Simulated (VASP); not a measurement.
# Mn: single point with LDA

Crystal: Mn.

```
Mn
1.0
     2.22978    0.00000    0.00000
     0.00000    2.22978    0.00000
     0.00000    0.00000    2.22978
Mn
1
Direct
  0.00000 0.00000 0.00000
```

```yaml
Program: VASP 6.6.1
Task: single point
Functional: LDA
Potentials_or_basis: VASP PAW LDA potentials, release 64 (Mn_pv)
Cutoff: 520 eV
k_mesh: 16 × 16 × 16
Occupations: fermi-dirac, width 0.1 eV
Spin: no spin polarisation
Dipole_correction: no
Further_INCAR_settings: ALGO = Normal; EDIFF = 1e-06; NBANDS = 12
```

```yaml
Pressure: 0.8 GPa
```

Levels at points of the mesh, in eV from the Fermi level:
```tsv
k point	band 3	band 4	band 5	band 6	band 7	band 8	band 9	band 10
(0.00, 0.00, 0.00)	-47.25	-8.26	-4.02	-4.02	1.83	1.83	1.83	21.24
(0.50, 0.00, 0.00)	-47.15	-3.79	-3.22	-0.99	-0.21	-0.21	2.01	7.32
(0.50, 0.50, 0.00)	-47.05	-5.44	-2.41	0.23	0.23	3.25	6.49	6.49
(0.50, 0.50, 0.50)	-48.05	-3.77	-3.77	-3.77	3.36	3.36	12.21	15.03
```

It took 9.8 s on 1 thread of AMD EPYC 9R45 96-Core Processor (Zen 5) (shared host), peak memory 0.09 GiB.

Caveat: the run has no spin polarisation. Spin polarisation is off, so any magnetic state and its effect on volume and gap are missing.
